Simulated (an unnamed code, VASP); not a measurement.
**One calculation of Rh, two programs**

Contents of INCAR:

```
ALGO = Fast ; EDIFF = 1E-6
ENCUT = 520 ; GGA = CA
ISIF = 2 ; ISMEAR = 0
LASPH = True ; LCHARG = False
LREAL = False ; LWAVE = False
NBANDS = 38 ; NELM = 80
PREC = Accurate ; SIGMA = 0.15
```

The input KPOINTS:

```
k-points
0
Gamma
  18 18 6
```

The input POSCAR:

```
Rh
1.0
    2.4137201543      0.0000000000      0.0000000000
   -1.2068600771      2.5966185849      0.0000000000
    0.0000000000      0.0000000000      8.3488068906
Rh
4
Direct
    0.0000000000      0.0000000000      0.0000000000
    0.3333333333      0.6666666667      0.2500000000
    0.0000000000      0.0000000000      0.5000000000
    0.6666666667      0.3333333333      0.7500000000
```

Input for the unnamed code:

```yaml
crystal:
  lattice:
    - [2.4137201543, 0.0, 0.0]
    - [-1.2068600771, 2.5966185849, 0.0]
    - [0.0, 0.0, 8.3488068906]
  atoms:
    - { symbol: Rh, position: [0.0, 0.0, 0.0] }
    - { symbol: Rh, position: [0.3333333333, 0.6666666667, 0.25] }
    - { symbol: Rh, position: [0.0, 0.0, 0.5] }
    - { symbol: Rh, position: [0.6666666667, 0.3333333333, 0.75] }
basis:
  ecutwfc: 420
kpoints:
  mp_grid: { grid: [18, 18, 6] }
hamiltonian:
  xc: lda
  pseudopotentials: { kind: paw, paw: { folder: soft_1 } }
scf:
  occupations: { method: gaussian, width: 0.15 }
output:
  forces: true
  stress: true
  eigenvalues: true
```

Change from the starting cell: strain +e along x and -e along y -0.1100, strain +e along z and -e/2 along x and y -0.0367.

Alike in both runs: task single point; functional LDA; k mesh 18 × 18 × 6; occupations gaussian, width 0.15 eV; no spin polarisation.

|  | VASP | unnamed code |
| --- | --- | --- |
| version | VASP 6.6.1 | unnamed code |
| potentials or method | VASP PAW LDA potentials, release 64 (Rh_pv), cutoff 520 eV | scalar-relativistic, plane waves, PAW |
| valence electrons in the cell | 60 | 68 |

The unnamed code gave:

```
gap on the k mesh at the Fermi level (eV)                     : none
pressure (GPa)                                                : 17.5
traceless stress, the component that is largest in VASP (GPa) : 40.24
rms of the force components (eV/Å)                            : 0.262
```

Task: Which values does VASP return?

Result: gap on the k mesh at the Fermi level (eV): none; pressure (GPa): 18.6; traceless stress, the component that is largest in VASP (GPa): 40.47; rms of the force components (eV/Å): 0.267.

LDA's correlation is that of Perdew and Zunger in VASP and of Perdew and Wang (1992) in the unnamed code. Atom by atom the forces differ by 0.005 eV/Å (rms over components). A gap of «none» marks a metal or a gap that the smearing closes. VASP's potentials hold 60 valence electrons a cell and the unnamed code's 68, so a difference there can come from the potentials and not from the codes.

Time and hardware:

- unnamed code: 30 s of wall time on 2 threads of an Arm Neoverse N1, started by `dft run input.yaml --threads 2 --pin off --max-ram 4096MiB --backend cpu --events-out ev --progress --plain --runs-dir out`.

Each time is that of a single run on a shared host, so it is rough. A run may also have computed things that aren't shown. The unnamed code was a development build. These times show the scale of the cost.
